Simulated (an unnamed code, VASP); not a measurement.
# Cs in VASP and in the unnamed code

INCAR

```
SYSTEM = Cs
PREC = Accurate
ENCUT = 520
EDIFF = 1E-7
ISMEAR = -1
SIGMA = 0.08
LREAL = .FALSE.
LASPH = .TRUE.
NELM = 60
ALGO = Normal
ISIF = 2
LWAVE = .FALSE.
LCHARG = .FALSE.
GGA = PE
NBANDS = 16
```

File KPOINTS:

```
Automatic mesh
0
G
  7 7 5
  0 0 0
```

The input POSCAR:

```
Cs
1.0
   -3.0771560441      3.0771560441      3.0771560441
    3.0771560441     -3.0771560441      3.0771560441
    6.1543120882      6.1543120882      0.0000000000
Cs
2
Direct
    0.0000000000      0.0000000000      0.0000000000
    0.5000000000      0.5000000000      0.5000000000
```

Input for the unnamed code:

```yaml
crystal:
  lattice:
    - [-3.0771560441, 3.0771560441, 3.0771560441]
    - [3.0771560441, -3.0771560441, 3.0771560441]
    - [6.1543120882, 6.1543120882, 0.0]
  atoms:
    - { symbol: Cs, position: [0.0, 0.0, 0.0] }
    - { symbol: Cs, position: [0.5, 0.5, 0.5] }
kpoints:
  mp_grid: { grid: [7, 7, 5] }
scf:
  occupations: { method: fermi_dirac, width: 0.08 }
hamiltonian:
  xc: pbe
  pseudopotentials: { kind: paw }
output:
  forces: true
  stress: true
  eigenvalues: true
```

Alike in both runs: task single point; functional PBE; k mesh 7 × 7 × 5; occupations fermi-dirac, width 0.08 eV; no spin polarisation.

|  | VASP | unnamed code |
| --- | --- | --- |
| version | VASP 6.6.1 | unnamed code |
| potentials or method | VASP PAW PBE potentials, release 64 (Cs_sv) | PAW with the unnamed code's default frozen-core files, scalar-relativistic |
| plane-wave cutoff (eV) | 520 | 420 |
| valence electrons in the cell | 18 | 18 |

|  | VASP | unnamed code | unnamed code less VASP |
| --- | --- | --- | --- |
| pressure (GPa) | 0.0 | 0.0 | +0.01 |

Neither program's run includes spin-orbit coupling.

How long it took:

- unnamed code: 4.8 s of wall time on 2 threads of an Arm Neoverse V1, started by `dft run input.yaml --threads 2 --pin off --max-ram 4096MiB --backend cpu --events-out ev --progress --plain --runs-dir out`.

Each time is that of a single run on a shared host, so it is rough. A run may also have computed things that aren't shown. The unnamed code was a development build. These times show the scale of the cost.
